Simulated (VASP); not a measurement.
# Eu (Im-3m) in VASP: single point with PBE

Aim: the single point of Eu with PBE.

All numbers are computed with VASP 6.6.1; they aren't measurements. Logs are shortened: lines on timing, memory, paths and dates and some standing lists are left out, and cuts for length are marked.

## 1. The cell of the first run

The structure is cubic, space group Im-3m (No. 229). The conventional cell has a = 4.385 Å, b = 4.385 Å, c = 4.385 Å, α = 90.00°, β = 90.00°, γ = 90.00°. Within 5.0 Å of Eu (site symmetry m-3m) lie 14 Eu at 3.80 to 4.39 Å.

## 2. Single point, PBE, collinear spin, ferromagnetic start

Input file INCAR:

```
PREC     = Accurate       # precision mode
ENCUT    = 600            # plane-wave cutoff, eV
EDIFF    = 1E-6           # SCF threshold, eV
ISMEAR   = 0              # smearing method
SIGMA    = 0.1            # smearing width, eV
LREAL    = F              # projectors in reciprocal space
LASPH    = T              # aspherical terms in the spheres
NELM     = 200            # most SCF steps
ALGO     = Normal         # electronic algorithm
ISIF     = 2              # what is computed and relaxed
LWAVE    = F              # write WAVECAR
LCHARG   = F              # write CHGCAR
ISPIN    = 2              # spin polarisation
MAGMOM   = 7.87           # initial moments
LORBIT   = 11             # projections on sites
LMAXMIX  = 6              # l up to which the mixer works
GGA      = PE             # functional
NBANDS   = 18             # bands
GGA_COMPAT= F
```

Input file KPOINTS:

```
Automatic mesh
0
Gamma
  14 14 14
```

Input file POSCAR:

```
Eu
1.0
   -2.1925161004      2.1925161004      2.1925161004
    2.1925161004     -2.1925161004      2.1925161004
    2.1925161004      2.1925161004     -2.1925161004
Eu
1
Direct
    0.0000000000      0.0000000000      0.0000000000
```

Potentials or basis: VASP PAW PBE potentials, release 64 (Eu).

Launch:

```console
$ cat potpaw_PBE.64/Eu/POTCAR > POTCAR
$ mpirun -np 1 vasp_std > vasp.out
```

OUTCAR:

```text
PREC = Accurate
   ENCUT = 600
   EDIFF = 1E-6
   ISMEAR = 0
   LREAL = F
   LASPH = T
   NELM = 200
   ISIF = 2
   ISPIN = 2
   LORBIT = 11
   GGA = PE

 ion  position               nearest neighbor table
   1  0.000  0.000  0.000-

  LATTYP: Found a body centered cubic cell.
 ALAT       =     4.3850322008

  Lattice vectors:

 A1 = (  -2.1925161004,   2.1925161004,   2.1925161004)
 A2 = (   2.1925161004,  -2.1925161004,   2.1925161004)
 A3 = (   2.1925161004,   2.1925161004,  -2.1925161004)

Analysis of symmetry for initial positions (statically):
=====================================================================
 Subroutine PRICEL returns:
 Original cell was already a primitive cell.

 Routine SETGRP: Setting up the symmetry group for a
 body centered cubic supercell.

 Subroutine GETGRP returns: Found 48 space group operations
 (whereof 48 operations were pure point group operations)
 out of a pool of 48 trial point group operations.

The static configuration has the point symmetry O_h .

Analysis of symmetry for dynamics (positions and initial velocities):
=====================================================================
 Subroutine PRICEL returns:
 Original cell was already a primitive cell.

 Routine SETGRP: Setting up the symmetry group for a
 body centered cubic supercell.

 Subroutine GETGRP returns: Found 48 space group operations
 (whereof 48 operations were pure point group operations)
 out of a pool of 48 trial point group operations.

The dynamic configuration has the point symmetry O_h .

Analysis of structural, dynamic, and magnetic symmetry:
=====================================================================
 Subroutine PRICEL returns:
 Original cell was already a primitive cell.

 Routine SETGRP: Setting up the symmetry group for a
 body centered cubic supercell.

 Subroutine GETGRP returns: Found 48 space group operations
 (whereof 48 operations were pure point group operations)
 out of a pool of 48 trial point group operations.

The overall configuration has the point symmetry O_h .

 Subroutine INISYM returns: Found 48 space group operations
 (whereof 48 operations are pure point group operations),
 and found     1 'primitive' translations

----------------------------------------------------------------------------------------

                                     Primitive cell

  volume of cell :      42.1588

  direct lattice vectors                    reciprocal lattice vectors
    -2.192516100  2.192516100  2.192516100     0.000000000  0.228048496  0.228048496
     2.192516100 -2.192516100  2.192516100     0.228048496  0.000000000  0.228048496
     2.192516100  2.192516100 -2.192516100     0.228048496  0.228048496  0.000000000

  length of vectors
     3.797549282  3.797549282  3.797549282     0.322509276  0.322509276  0.322509276

  position of ions in fractional coordinates (direct lattice)
     0.000000000  0.000000000  0.000000000

  ion indices of the primitive-cell ions
   primitive index   ion index
                 1           1

----------------------------------------------------------------------------------------

 KPOINTS: Automatic mesh

Automatic generation of k-mesh.
 Grid dimensions read from file:
 generate k-points for:   14   14   14

 Generating k-lattice:

  Cartesian coordinates                     Fractional coordinates (reciprocal lattice)
     0.000000000  0.016289178  0.016289178     0.071428571  0.000000000  0.000000000
     0.016289178  0.000000000  0.016289178     0.000000000  0.071428571  0.000000000
     0.016289178  0.016289178  0.000000000     0.000000000  0.000000000  0.071428571

  Length of vectors
     0.023036377  0.023036377  0.023036377

  Shift w.r.t. Gamma in fractional coordinates (k-lattice)
     0.000000000  0.000000000  0.000000000

 Subroutine IBZKPT returns following result:
 ===========================================

 Found    104 irreducible k-points:

 Following reciprocal coordinates:
            Coordinates               Weight
  0.000000  0.000000  0.000000      1.000000
  0.071429  0.000000  0.000000     12.000000
  0.142857  0.000000  0.000000     12.000000
  0.214286  0.000000  0.000000     12.000000
  0.285714  0.000000  0.000000     12.000000
  0.357143  0.000000  0.000000     12.000000
[... 16 lines left out ...]
  0.285714  0.285714  0.000000     24.000000
  0.357143  0.285714 -0.000000     24.000000
 [... further k-points ...]
   k-points           NKPTS =    104   k-points in BZ     NKDIM =    104   number of bands    NBANDS=     18
   number of dos      NEDOS =    301   number of ions     NIONS =      1
   total plane-waves  NPLWV =  27000
   dimension x,y,z NGX =    30 NGY =   30 NGZ =   30
   dimension x,y,z NGXF=    60 NGYF=   60 NGZF=   60
   ions per type =               1
   NGX,Y,Z   is equivalent  to a cutoff of  13.13, 13.13, 13.13 a.u.
   NGXF,Y,Z  is equivalent  to a cutoff of  26.27, 26.27, 26.27 a.u.
 SYSTEM =  unknown system
   PREC   = accura    normal or accurate (medium, high low for compatibility)
   ISTART =      0    job   : 0-new  1-cont  2-samecut
   ICHARG =      2    charge: 1-file 2-atom 10-const
   ISPIN  =      2    spin polarized calculation?
   LNONCOLLINEAR =      F non collinear calculations
   LSORBIT =      F    spin-orbit coupling
   LASPH  =      T    aspherical Exc in radial PAW
   ENCUT  =  600.0 eV  44.10 Ry    6.64 a.u.   7.58  7.58  7.58*2*pi/ulx,y,z
   NELM   =    200;   NELMIN=  2; NELMDL= -5     # of ELM steps
   EDIFF  = 0.1E-05   stopping-criterion for ELM
   LREAL  =      F    real-space projection
   EDIFFG = 0.1E-04   stopping-criterion for IOM
   NSW    =      0    number of steps for IOM
   IBRION =     -1    ionic relax: 0-MD 1-quasi-New 2-CG
   NFREE  =      0    steps in history (QN), initial steepest desc. (CG)
   ISIF   =      2    stress and relaxation
   ISYM   =      2    0-nonsym 1-usesym 2-fastsym
   POTIM  = 0.5000    time-step for ionic-motion
   TEBEG  =    0.0;   TEEND  =   0.0 temperature during run
   PSTRESS=    0.0 pullay stress
   NELECT =      17.0000    total number of electrons
   NUPDOWN=      -1.0000    fix difference up-down
   EMIN   =  10.00;   EMAX   =-10.00  energy-range for DOS
   EFERMI =   0.00;   METHOD = LEGACY
   ISMEAR =     0;   SIGMA  =   0.10  broadening in eV -4-tet -1-fermi 0-gaus
   EFERMI_NEDOS =   21; number of points for ismear=-14 and -15
   IALGO  =     38    algorithm
   IMIX   =      4    mixing-type and parameters
     AMIX     =   0.40;   BMIX     =  1.00
     AMIX_MAG =   1.60;   BMIX_MAG =  1.00
  volume/ion in A,a.u.               =      42.16       284.50
  Fermi-wavevector in a.u.,A,eV,Ry     =   1.209470  2.285566 19.902835  1.462817
  Thomas-Fermi vector in A             =   2.345046
   LORBIT       =     11    0 simple, 1 ext, 2 COOP (PROOUT), +10 PAW based schemes
   GGA     = PE    functional components
   LHFCALC =     F    Hartree Fock is set to
   AEXX    =    0.0000 exact exchange contribution
   IVDW    =     0    specifies the selected vdW correction
   LEPSILON=     F    determine dielectric tensor
   LRPA    =     F    only Hartree local field effects (RPA)
 spin polarized calculation
 Gauss-broadening in eV      SIGMA  =   0.10
  energy-cutoff  :      600.00
  volume of cell :       42.16
 maximum number of plane-waves:      1441
   NGX = 15   NGY = 15   NGZ = 15

 number of electron      17.0000004 magnetization       7.2456313

 Free energy of the ion-electron system (eV)
  ---------------------------------------------------
  ext. energy  EPLUGINS =         0.00000000
  ---------------------------------------------------
  free energy    TOTEN  =       -11.44268397 eV

  energy without entropy =      -11.43561647  energy(sigma->0) =      -11.43915022

 E-fermi :   2.1049     XC(G=0):  -8.8206

 val. band max:        2.1041052487   @ k =   0.2857   0.2857   0.0000
 cond. band min:       2.1089350682   @ k =   0.5000   0.5000   0.2857
 fundamental gap:      0.0048298195
 Fermi energy:         2.1048734583

 spin component 1

 k-point     1 :       0.0000    0.0000    0.0000
  band No.  band energies     occupation
      1     -39.5408      1.00000
      2     -18.0962      1.00000
      3     -18.0962      1.00000
      4     -18.0962      1.00000
      5      -2.2599      1.00000
      6       1.5802      1.00000
[... 10 lines left out ...]
     17       5.6419      0.00000
     18      11.5790      0.00000

 k-point     2 :       0.0714    0.0000    0.0000
  band No.  band energies     occupation
      1     -39.5391      1.00000
      2     -18.1192      1.00000
      3     -18.1035      1.00000
      4     -18.0963      1.00000
      5      -2.1417      1.00000
      6       1.5789      1.00000
[... 10 lines left out ...]
     17       5.6474      0.00000
     18      11.6925      0.00000

 k-point     3 :       0.1429    0.0000    0.0000
  band No.  band energies     occupation
      1     -39.5343      1.00000
      2     -18.1830      1.00000
      3     -18.1238      1.00000
      4     -18.0965      1.00000
      5      -1.8007      1.00000
      6       1.5757      1.00000
[... 10 lines left out ...]
     17       5.6730      0.00000
     18      11.9133      0.00000

 k-point     4 :       0.2143    0.0000    0.0000
  band No.  band energies     occupation
      1     -39.5274      1.00000
      2     -18.2732      1.00000
      3     -18.1528      1.00000
      4     -18.0969      1.00000
      5      -1.2799      1.00000
      6       1.5729      1.00000
[... 375 lines left out ...]
      4     -18.1428      1.00000
      5       1.0299      1.00000
      6       1.5730      1.00000
[... 10 lines left out ...]
     17       8.1363      0.00000
     18       8.5651      0.00000

 k-point    23 :       0.2857    0.2857    0.0000
  band No.  band energies     occupation
      1     -39.5032      1.00000
      2     -18.4494      1.00000
      3     -18.3321      1.00000
      4     -18.1484      1.00000
      5       1.1992      1.00000
      6       1.5686      1.00000
[... 10 lines left out ...]
     17       7.9562      0.00000
     18       8.7080      0.00000

 k-point    24 :       0.3571    0.2857   -0.0000
  band No.  band energies     occupation
      1     -39.5021      1.00000
      2     -18.4323      1.00000
      3     -18.3649      1.00000
      4     -18.1508      1.00000
      5       1.3454      1.00000
      6       1.5781      1.00000
[... 10 lines left out ...]
     17       7.5185      0.00000
     18       9.2380      0.00000

 [... further k-points ...]

 spin component 2

 k-point     1 :       0.0000    0.0000    0.0000
  band No.  band energies     occupation
      1     -36.4206      1.00000
      2     -15.7766      1.00000
      3     -15.7766      1.00000
      4     -15.7766      1.00000
      5      -1.5314      1.00000
      6       4.9009      0.00000
[... 10 lines left out ...]
     17       6.7376      0.00000
     18      12.6100      0.00000

 k-point     2 :       0.0714    0.0000    0.0000
  band No.  band energies     occupation
      1     -36.4183      1.00000
      2     -15.8060      1.00000
      3     -15.7856      1.00000
      4     -15.7767      1.00000
      5      -1.4075      1.00000
      6       4.7744      0.00000
[... 10 lines left out ...]
     17       6.8268      0.00000
     18      12.7258      0.00000

 k-point     3 :       0.1429    0.0000    0.0000
  band No.  band energies     occupation
      1     -36.4121      1.00000
      2     -15.8873      1.00000
      3     -15.8107      1.00000
      4     -15.7772      1.00000
      5      -1.0516      1.00000
      6       4.4826      0.00000
[... 10 lines left out ...]
     17       6.9767      0.00000
     18      12.9526      0.00000

 k-point     4 :       0.2143    0.0000    0.0000
  band No.  band energies     occupation
      1     -36.4030      1.00000
      2     -16.0016      1.00000
      3     -15.8466      1.00000
      4     -15.7779      1.00000
      5      -0.5128      1.00000
      6       4.0568      0.00000
[... 375 lines left out ...]
      4     -15.8356      1.00000
      5       1.8726      0.99949
      6       3.1184      0.00000
[... 10 lines left out ...]
     17       9.4192      0.00000
     18       9.8944      0.00000

 k-point    23 :       0.2857    0.2857    0.0000
  band No.  band energies     occupation
      1     -36.3714      1.00000
      2     -16.2212      1.00000
      3     -16.0733      1.00000
      4     -15.8423      1.00000
      5       2.1041      0.50433
      6       2.9099      0.00000
[... 10 lines left out ...]
     17       9.2415      0.00000
     18      10.0304      0.00000

 k-point    24 :       0.3571    0.2857   -0.0000
  band No.  band energies     occupation
      1     -36.3700      1.00000
      2     -16.1997      1.00000
      3     -16.1146      1.00000
      4     -15.8452      1.00000
      5       2.3352      0.00056
      6       3.0090      0.00000
[... 10 lines left out ...]
     17       8.8540      0.00000
     18      10.5567      0.00000

 [... further k-points ...]
[... 5 lines left out ...]
  --------------------------------------------------------------------------------------
  -------------------------------------------------------------------------------------
  Total       -0.0468477     -0.0468477     -0.0468477      0.0000000      0.0000000      0.0000000
  in kB       -1.7803711     -1.7803711     -1.7803711      0.0000000      0.0000000      0.0000000
  external PRESSURE =      -1.7803711 kB  Pullay stress =       0.0000000 kB

 VOLUME and BASIS-vectors are now :
 -----------------------------------------------------------------------------
  energy-cutoff  :      600.00
  volume of cell :       42.16
      direct lattice vectors                 reciprocal lattice vectors
    -2.192516100  2.192516100  2.192516100     0.000000000  0.228048496  0.228048496
     2.192516100 -2.192516100  2.192516100     0.228048496  0.000000000  0.228048496
     2.192516100  2.192516100 -2.192516100     0.228048496  0.228048496  0.000000000

 POSITION                                       TOTAL-FORCE (eV/Angst)
 -----------------------------------------------------------------------------------
      0.00000      0.00000      0.00000        -0.000000      0.000000      0.000000
 -----------------------------------------------------------------------------------
    total drift:                               -0.000000     -0.000000      0.000000

  FREE ENERGIE OF THE ION-ELECTRON SYSTEM (eV)
  ---------------------------------------------------
  free  energy   TOTEN  =       -11.4426839743 eV

  energy  without entropy=      -11.4356164668  energy(sigma->0) =      -11.43915022

 total charge

# of ion       s       p       d       f       tot
--------------------------------------------------
    1        2.086   5.710   0.291   6.645  14.732

 magnetization (x)

# of ion       s       p       d       f       tot
--------------------------------------------------
    1       -0.004  -0.096   0.121   6.643   6.664
```

Run time: 5.2 min. Hardware: 1 thread of Intel Xeon 8481C, shared host; peak memory 0.32 GiB.

What came out:

| Item | Value |
| --- | --- |
| Free energy | -11.4427 eV |
| Pressure | -0.2 GPa |
| Net moment | 7.25 μB per cell |
| Site moments | Eu +6.66 μB |
| Valence electrons inside the program's atomic spheres | Eu 14.73 |

Levels at points of the mesh, in eV from the Fermi level:
Spin up:
| k point | band 8 | band 9 | band 10 | band 11 | band 12 | band 13 | band 14 | band 15 | band 16 | band 17 |
| --- | --- | --- | --- | --- | --- | --- | --- | --- | --- | --- |
| (0.00, 0.00, 0.00) | -0.52 | -0.37 | -0.37 | -0.37 | -0.33 | 1.82 | 1.82 | 1.82 | 3.54 | 3.54 |
| (0.50, 0.00, 0.00) | -0.49 | -0.39 | -0.38 | -0.37 | -0.35 | 0.43 | 0.84 | 3.44 | 4.15 | 5.83 |
| (0.50, 0.50, 0.50) | -0.49 | -0.49 | -0.49 | -0.32 | -0.32 | -0.32 | 5.03 | 5.03 | 5.03 | 5.28 |
Spin down:
```
           k point  band 1  band 2  band 3  band 4  band 5  band 6  band 7  band 8  band 9  band 10
(0.00, 0.00, 0.00)  -38.53  -17.88  -17.88  -17.88   -3.64    2.80    2.80    2.80    3.97     3.97
(0.50, 0.00, 0.00)  -38.48  -18.43  -18.06  -17.89   -0.96    1.29    1.55    3.90    4.22     4.29
(0.50, 0.50, 0.50)  -38.45  -18.27  -18.27  -18.27   -0.35   -0.35    3.95    3.95    3.95     4.15
```

Caveat: spin-orbit coupling is left out, which moves the levels of the heavy elements; semilocal functionals describe open f shells poorly, which spoils levels, moments and volumes. The state reached can hang on the start; a lower one may exist.
